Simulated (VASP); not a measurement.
# WSe2: single point with r2SCAN

The system is WSe2, a slab with vacuum.

```
W Se
1.0
     3.31794    0.00000    0.00000
    -1.65897    2.87342    0.00000
     0.00000    0.00000   16.65814
W Se
1 2
Direct
  0.99552 0.99103 0.00000
  0.33855 0.67711 0.09979
  0.33855 0.67711 0.90021
```

This cell differs from its parent crystal: atoms displaced along a vibrational mode.

| Property | Result |
| --- | --- |
| Program | VASP 6.6.1 |
| Task | single point |
| Functional | r2SCAN |
| Potentials or basis | VASP PAW PBE potentials, release 64 (W_sv, Se) |
| Cutoff | 520 eV |
| k mesh | 12 × 12 × 2 |
| Occupations | gaussian, width 0.05 eV |
| Spin | no spin polarisation |
| Dipole correction | no |
| Further INCAR settings | ALGO = Normal; EDIFF = 1e-07; NBANDS = 20 |

```json
{
 "Largest force": "1.040 eV/Å",
 "Band gap on the k mesh": "1.63 eV"
}
```

Forces on the atoms (eV/Å):
```
W    0.000  1.040  0.000
Se   0.000 -0.520  0.030
Se   0.000 -0.520 -0.030
```

Levels at points of the mesh, in eV from the valence-band top:
```csv
k point,band 9,band 10,band 11,band 12,band 13,band 14,band 15,band 16,band 17,band 18
"(0.00, 0.00, 0.00)",-2.50,-2.24,-1.62,-1.14,-0.26,2.79,3.12,3.34,3.35,4.87
"(0.50, 0.00, 0.00)",-4.34,-3.15,-2.28,-1.27,-0.89,2.46,2.89,4.02,4.69,4.81
"(0.00, 0.50, 0.00)",-4.44,-3.29,-2.12,-1.14,-0.93,2.51,2.88,3.87,4.68,4.75
"(0.00, 0.00, 0.50)",-2.50,-2.24,-1.62,-1.14,-0.26,2.79,3.12,3.34,3.35,4.96
"(0.50, 0.00, 0.50)",-4.34,-3.15,-2.28,-1.27,-0.89,2.46,2.89,4.02,4.69,4.81
"(0.00, 0.50, 0.50)",-4.44,-3.29,-2.12,-1.14,-0.93,2.51,2.88,3.87,4.68,4.75
```

Run time: 15 min on 1 thread of Intel(R) Xeon(R) 6975P-C (Granite Rapids), on a shared host, peak memory 0.51 GiB.

Caveat: the cell differs from its parent crystal (atoms displaced along a vibrational mode); there is no dipole correction, which matters where the two faces differ; the PAW data sets were made with another functional, which shifts forces and pressure a little; spin-orbit coupling is left out, which moves the levels of the heavy elements.
